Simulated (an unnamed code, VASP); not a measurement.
Hf2Cu: VASP beside the unnamed code

```
CELL_PARAMETERS angstrom
-1.58475 1.58475 5.56665
1.58475 -1.58475 5.56665
1.58475 1.58475 -5.56665
ATOMIC_POSITIONS crystal
Hf 0.34000 0.34000 0.00000
Hf 0.66000 0.66000 0.00000
Cu 0.00000 0.00000 0.00000
```

Alike in both runs: task electric field gradients; functional PBEsol; k mesh 16 × 16 × 16; occupations fermi-dirac, width 0.03 eV; no spin polarisation.

```csv
,VASP,unnamed code
version,VASP 6.6.1,unnamed code
potentials or method,"VASP PAW PBE potentials, release 64 (Hf_pv, Cu), cutoff 520 eV","all-electron PAW with datasets made for the crystal, scalar-relativistic"
```

```tsv
	VASP	unnamed code	unnamed code less VASP
pressure (GPa)	-3.4	-3.1	+0.36
traceless stress, the component that is largest in VASP (GPa)	0.38	0.38	0.000
rms of the force components (eV/Å)	0.310	0.329	+0.0183
size of Vzz on the site where it differs most (V/Å²)	15.2	17.7	+2.47
```

VASP's potentials were made for PBE, not for PBEsol. Atom by atom the forces differ by 0.018 eV/Å (rms over components). The unnamed code ran all-electron here, and VASP with PAW potentials.

Neither program's run includes spin-orbit coupling.

How long it took:

- unnamed code: 237 s of wall time on 1 thread of an Arm Neoverse V1, started by `dft run input.yaml --threads 1 --pin off --max-ram 4096MiB --backend cpu --events-out ev --progress --plain --runs-dir out`.

Each run was timed once on a host shared with other jobs, which can slow it. A run may also have computed things that aren't shown. The unnamed code was a development build.
